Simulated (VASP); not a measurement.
# Al (Fd-3m) in VASP: notebook, part 2 of 2

VASP 6.6.1. Earlier steps stand in the parts before.

### 4 Electric field gradients, r2SCAN

POSCAR

```
Al
1.0
    0.0000000000      3.0233478945      3.0233478945
    3.0233478945      0.0000000000      3.0233478945
    3.0233478945      3.0233478945      0.0000000000
Al
2
Direct
    0.0000000000      0.0000000000      0.0000000000
    0.2500000000      0.2500000000      0.2500000000
```

INCAR.step1

```
SYSTEM = Al
PREC = Accurate
ENCUT = 520
ISMEAR = -1
SIGMA = 0.08
LREAL = .FALSE.
LASPH = .TRUE.
NELM = 60
NBANDS = 10
GGA = PE
ALGO = Normal
EDIFF = 1E-4
LWAVE = .TRUE.
LCHARG = .FALSE.
```

INCAR.step2

```
SYSTEM = Al
PREC = Accurate
ENCUT = 520
EDIFF = 1E-8
ISMEAR = -1
SIGMA = 0.08
LREAL = .FALSE.
LASPH = .TRUE.
NELM = 60
ALGO = Normal
ISIF = 2
LWAVE = .FALSE.
LCHARG = .FALSE.
METAGGA = R2SCAN
LMIXTAU = .TRUE.
LEFG = .TRUE.
NBANDS = 10
ISTART = 1
```

KPOINTS

```
Automatic mesh
0
G
  9 9 9
  0 0 0
```

Potentials or basis: VASP PAW PBE potentials, release 64 (Al).

Launch:

```console
> cat potpaw_PBE.64/Al/POTCAR > POTCAR
> cp INCAR.step1 INCAR
> mpirun -np 1 vasp_std > vasp.out
> cp INCAR.step2 INCAR
> mpirun -np 1 vasp_std > vasp.out
```

OUTCAR:

```text
SYSTEM = Al
   PREC = Accurate
   ENCUT = 520
   EDIFF = 1E-8
   ISMEAR = -1
   LREAL = .FALSE.
   LASPH = .TRUE.
   NELM = 60
   ISIF = 2
   METAGGA = R2SCAN
   ISTART = 1

 ion  position               nearest neighbor table
   1  0.000  0.000  0.000-   2 2.62   2 2.62   2 2.62   2 2.62
   2  0.250  0.250  0.250-   1 2.62   1 2.62   1 2.62   1 2.62

  LATTYP: Found a face centered cubic cell.
 ALAT       =     6.0466957890

  Lattice vectors:

 A1 = (   0.0000000000,   3.0233478945,   3.0233478945)
 A2 = (   3.0233478945,   0.0000000000,   3.0233478945)
[... 526 lines left out ...]
  free  energy   TOTEN  =       -11.8578211232 eV

  energy  without entropy=      -11.8278235199  energy(sigma->0) =      -11.84282232

 Electric field gradients (V/A^2)
---------------------------------------------------------------------
 ion       V_xx      V_yy      V_zz      V_xy      V_xz      V_yz
---------------------------------------------------------------------
   1      -0.000     0.000     0.000     0.000     0.000     0.000
   2      -0.000     0.000     0.000     0.000     0.000     0.000
---------------------------------------------------------------------

 Electric field gradients after diagonalization (V/A^2)
 (convention: |V_zz| > |V_xx| > |V_yy|)
----------------------------------------------------------------------
 ion       V_xx      V_yy      V_zz     asymmetry (V_yy - V_xx)/ V_zz
----------------------------------------------------------------------
   1      -0.000    -0.000     0.000       0.000
   2      -0.000    -0.000     0.000       0.000
----------------------------------------------------------------------

           NMR quadrupolar parameters

 Cq : quadrupolar parameter    Cq=e*Q*V_zz/h
 eta: asymmetry parameters     (V_yy - V_xx)/ V_zz
 Q  : nuclear electric quadrupole moment in mb (millibarn)
----------------------------------------------------------------------
 ion       Cq(MHz)       eta       Q (mb)
----------------------------------------------------------------------
   1       0.000       0.000       1.000
   2       0.000       0.000       1.000
----------------------------------------------------------------------
```

Wall time 52 s (1 thread of Intel Xeon Platinum 8488C (Sapphire Rapids), shared host); peak memory 0.18 GiB.

Results:

| Quantity | Value |
| --- | --- |
| Free energy | -11.8578 eV |
| Pressure | -0.5 GPa |
| Band gap on the k mesh | zero (band 3 reaches 4.95 eV, above the bottom of band 4 at 1.67 eV) |

Caveat: without QUAD_EFG the Cq values of the log hold for a quadrupole moment of 1 mb, not for the nuclei; the PAW data sets were made with another functional, which shifts forces and pressure a little.

### 5 Electric field gradients, r2SCAN (functional r2scan, volume scaled by 1.04)

POSCAR

```
Al
1.0
    0.0000000000      3.0631333503      3.0631333503
    3.0631333503      0.0000000000      3.0631333503
    3.0631333503      3.0631333503      0.0000000000
Al
2
Direct
    0.0000000000      0.0000000000      0.0000000000
    0.2500000000      0.2500000000      0.2500000000
```

INCAR.step1

```
SYSTEM = Al
  PREC = Accurate
  ENCUT = 520
  ISMEAR = -1
  SIGMA = 0.08
  LREAL = .False.
  LASPH = .True.
  NELM = 100
  NBANDS = 10
  GGA = PE
  ALGO = Normal
  EDIFF = 1E-4
  LWAVE = .True.
  LCHARG = .False.
```

INCAR.step2

```
SYSTEM = Al
  PREC = Accurate
  ENCUT = 520
  EDIFF = 1E-8
  ISMEAR = -1
  SIGMA = 0.08
  LREAL = .False.
  LASPH = .True.
  NELM = 100
  ALGO = Normal
  ISIF = 2
  LWAVE = .False.
  LCHARG = .False.
  METAGGA = R2SCAN
  LMIXTAU = .True.
  LEFG = .True.
  NBANDS = 10
  ISTART = 1
```

KPOINTS

```
regular mesh
0
Gamma
  9 9 9
  0 0 0
```

Potentials or basis: VASP PAW PBE potentials, release 64 (Al).

Launch:

```console
> cat potpaw_PBE.64/Al/POTCAR > POTCAR
> cp INCAR.step1 INCAR
> mpirun -np 1 vasp_std > vasp.out
> cp INCAR.step2 INCAR
> mpirun -np 1 vasp_std > vasp.out
```

OUTCAR:

```text
SYSTEM = Al
   PREC = Accurate
   ENCUT = 520
   EDIFF = 1E-8
   ISMEAR = -1
   LREAL = .False.
   LASPH = .True.
   NELM = 100
   ISIF = 2
   METAGGA = R2SCAN
   ISTART = 1

 ion  position               nearest neighbor table
   1  0.000  0.000  0.000-   2 2.65   2 2.65   2 2.65   2 2.65
   2  0.250  0.250  0.250-   1 2.65   1 2.65   1 2.65   1 2.65

  LATTYP: Found a face centered cubic cell.
 ALAT       =     6.1262667006

  Lattice vectors:

 A1 = (   0.0000000000,   3.0631333503,   3.0631333503)
 A2 = (   3.0631333503,   0.0000000000,   3.0631333503)
 A3 = (   3.0631333503,   3.0631333503,   0.0000000000)

Analysis of symmetry for initial positions (statically):
=====================================================================
 Subroutine PRICEL returns:
 Original cell was already a primitive cell.

 Routine SETGRP: Setting up the symmetry group for a
 face centered cubic supercell.

 Subroutine GETGRP returns: Found 48 space group operations
 (whereof 24 operations were pure point group operations)
 out of a pool of 48 trial point group operations.

The static configuration has the point symmetry T_d .
 The point group associated with its full space group is O_h .

Analysis of symmetry for dynamics (positions and initial velocities):
=====================================================================
 Subroutine PRICEL returns:
 Original cell was already a primitive cell.

 Routine SETGRP: Setting up the symmetry group for a
 face centered cubic supercell.

 Subroutine GETGRP returns: Found 48 space group operations
 (whereof 24 operations were pure point group operations)
 out of a pool of 48 trial point group operations.

The dynamic configuration has the point symmetry T_d .
 The point group associated with its full space group is O_h .

 Subroutine INISYM returns: Found 48 space group operations
 (whereof 24 operations are pure point group operations),
 and found     1 'primitive' translations

----------------------------------------------------------------------------------------

                                     Primitive cell

  volume of cell :      57.4814

  direct lattice vectors                    reciprocal lattice vectors
     0.000000000  3.063133350  3.063133350    -0.163231548  0.163231548  0.163231548
     3.063133350  0.000000000  3.063133350     0.163231548 -0.163231548  0.163231548
     3.063133350  3.063133350  0.000000000     0.163231548  0.163231548 -0.163231548

  length of vectors
     4.331924727  4.331924727  4.331924727     0.282725335  0.282725335  0.282725335

  position of ions in fractional coordinates (direct lattice)
     0.000000000  0.000000000  0.000000000
     0.250000000  0.250000000  0.250000000

  ion indices of the primitive-cell ions
   primitive index   ion index
                 1           1
                 2           2

----------------------------------------------------------------------------------------

 KPOINTS: regular mesh

[... 76 lines left out ...]
   TEBEG  =    0.0;   TEEND  =   0.0 temperature during run
   PSTRESS=    0.0 pullay stress
   NELECT =       6.0000    total number of electrons
   NUPDOWN=      -1.0000    fix difference up-down
   EMIN   =  10.00;   EMAX   =-10.00  energy-range for DOS
   EFERMI =   0.00;   METHOD = LEGACY
   ISMEAR =    -1;   SIGMA  =   0.08  broadening in eV -4-tet -1-fermi 0-gaus
   EFERMI_NEDOS =   21; number of points for ismear=-14 and -15
   IALGO  =     38    algorithm
   IMIX   =      4    mixing-type and parameters
     AMIX     =   0.40;   BMIX     =  1.00
     AMIX_MAG =   1.60;   BMIX_MAG =  1.00
  volume/ion in A,a.u.               =      28.74       193.95
  Fermi-wavevector in a.u.,A,eV,Ry     =   0.770814  1.456626  8.083950  0.594154
  Thomas-Fermi vector in A             =   1.872098
   LORBIT       =      0    0 simple, 1 ext, 2 COOP (PROOUT), +10 PAW based schemes
   METAGGA = R2SCAN    functional components
   LHFCALC =     F    Hartree Fock is set to
   AEXX    =    0.0000 exact exchange contribution
   IVDW    =     0    specifies the selected vdW correction
   LEPSILON=     F    determine dielectric tensor
   LRPA    =     F    only Hartree local field effects (RPA)
 non-spin polarized calculation
  energy-cutoff  :      520.00
  volume of cell :       57.48
 maximum number of plane-waves:      1565
   NGX = 17   NGY = 17   NGZ = 17

 number of electron       6.0000000 magnetization

 Free energy of the ion-electron system (eV)
  ---------------------------------------------------
  ext. energy  EPLUGINS =         0.00000000
  ---------------------------------------------------
  free energy    TOTEN  =       -11.84051715 eV

  energy without entropy =      -11.80880050  energy(sigma->0) =      -11.82465882

 E-fermi :   2.4794     XC(G=0):  -8.3968

 val. band max:        2.4396024495   @ k =   0.3333   0.2222   0.1111
 cond. band min:       2.5334853470   @ k =   0.3333   0.2222   0.0000
 fundamental gap:      0.0938828975
 Fermi energy:         2.4794433271

 k-point     1 :       0.0000    0.0000    0.0000
  band No.  band energies     occupation
      1      -5.6292      2.00000
      2       4.6283      0.00000
      3       4.6283      0.00000
      4       4.6283      0.00000
      5       6.5618      0.00000
      6       6.5618      0.00000
      7       6.5618      0.00000
      8       7.9362      0.00000
      9      10.6613      0.00000
     10      10.6613      0.00000
[... 287 lines left out ...]
 k-point    24 :       0.4444    0.4444    0.0000
  band No.  band energies     occupation
      1      -2.7511      2.00000
      2      -1.2535      2.00000
      3       2.0886      1.98501
      4       2.0886      1.98501
      5       4.7470      0.00000
      6       5.0447      0.00000
      7      12.5718      0.00000
      8      12.5718      0.00000
      9      13.9106      0.00000
     10      14.4858      0.00000

 [... further k-points ...]
[... 5 lines left out ...]
  --------------------------------------------------------------------------------------
  -------------------------------------------------------------------------------------
  Total       -0.6880880     -0.6880880     -0.6880880      0.0000000      0.0000000      0.0000000
  in kB      -19.1790407    -19.1790407    -19.1790407      0.0000000      0.0000000      0.0000000
  external PRESSURE =     -19.1790407 kB  Pullay stress =       0.0000000 kB

 VOLUME and BASIS-vectors are now :
 -----------------------------------------------------------------------------
  energy-cutoff  :      520.00
  volume of cell :       57.48
      direct lattice vectors                 reciprocal lattice vectors
     0.000000000  3.063133350  3.063133350    -0.163231548  0.163231548  0.163231548
     3.063133350  0.000000000  3.063133350     0.163231548 -0.163231548  0.163231548
     3.063133350  3.063133350  0.000000000     0.163231548  0.163231548 -0.163231548

 POSITION                                       TOTAL-FORCE (eV/Angst)
 -----------------------------------------------------------------------------------
      0.00000      0.00000      0.00000         0.000000     -0.000000      0.000000
      1.53157      1.53157      1.53157        -0.000000      0.000000     -0.000000
 -----------------------------------------------------------------------------------
    total drift:                               -0.000000      0.000000      0.000000

  FREE ENERGIE OF THE ION-ELECTRON SYSTEM (eV)
  ---------------------------------------------------
  free  energy   TOTEN  =       -11.8405171452 eV

  energy  without entropy=      -11.8088005029  energy(sigma->0) =      -11.82465882

 Electric field gradients (V/A^2)
---------------------------------------------------------------------
 ion       V_xx      V_yy      V_zz      V_xy      V_xz      V_yz
---------------------------------------------------------------------
   1      -0.000     0.000     0.000     0.000     0.000     0.000
   2      -0.000     0.000     0.000     0.000     0.000     0.000
---------------------------------------------------------------------

 Electric field gradients after diagonalization (V/A^2)
 (convention: |V_zz| > |V_xx| > |V_yy|)
----------------------------------------------------------------------
 ion       V_xx      V_yy      V_zz     asymmetry (V_yy - V_xx)/ V_zz
----------------------------------------------------------------------
   1      -0.000    -0.000     0.000       0.000
   2      -0.000    -0.000     0.000       0.000
----------------------------------------------------------------------

           NMR quadrupolar parameters

 Cq : quadrupolar parameter    Cq=e*Q*V_zz/h
 eta: asymmetry parameters     (V_yy - V_xx)/ V_zz
 Q  : nuclear electric quadrupole moment in mb (millibarn)
----------------------------------------------------------------------
 ion       Cq(MHz)       eta       Q (mb)
----------------------------------------------------------------------
   1       0.000       0.000       1.000
   2       0.000       0.000       1.000
----------------------------------------------------------------------
```

It took 52 s on 1 thread of Intel Xeon Platinum 8488C (Sapphire Rapids), shared host; peak memory 0.17 GiB.

What came out:

```yaml
Free_energy: -11.8405 eV
Pressure: -1.9 GPa
Band_gap_on_the_k_mesh: zero (band 3 reaches 4.63 eV, above the bottom of band 4 at 1.49 eV)
```

Levels at points of the mesh, in eV from the Fermi level:
| k point | band 1 | band 2 | band 3 | band 4 | band 5 | band 6 | band 7 | band 8 |
| --- | --- | --- | --- | --- | --- | --- | --- | --- |
| (0.00, 0.00, 0.00) | -8.11 | 2.15 | 2.15 | 2.15 | 4.08 | 4.08 | 4.08 | 5.46 |

Caveat: without QUAD_EFG the Cq values of the log hold for a quadrupole moment of 1 mb, not for the nuclei; the PAW data sets were made with another functional, which shifts forces and pressure a little.

### 6 Overview

| level | potentials or basis | cell | gap on the mesh (eV) | pressure (GPa) |
| --- | --- | --- | --- | --- |
| LDA | VASP PAW LDA potentials, release 64 (Al) | a = 4.276 Å, angles 60.0°, 2 atoms | none | -1.8 |
| PBEsol | VASP PAW PBE potentials, release 64 (Al) | a = 4.276 Å, angles 60.0°, 2 atoms | none | -1.0 |
| r2SCAN | VASP PAW PBE potentials, release 64 (Al) | a = 4.276 Å, angles 60.0°, 2 atoms | none | -0.5 |
| r2SCAN | VASP PAW PBE potentials, release 64 (Al) | a = 4.332 Å, angles 60.0°, 2 atoms | none | -1.9 |

Alike in all rows: task electric field gradients; no spin polarisation; k mesh 9 × 9 × 9; cutoff (eV) 520; smearing fermi-dirac 0.08 eV.

Caveats: the PAW data sets were made with another functional, which shifts forces and pressure a little (some runs).

Total energies depend on the potentials used, so only differences within one code and one set of settings carry meaning.
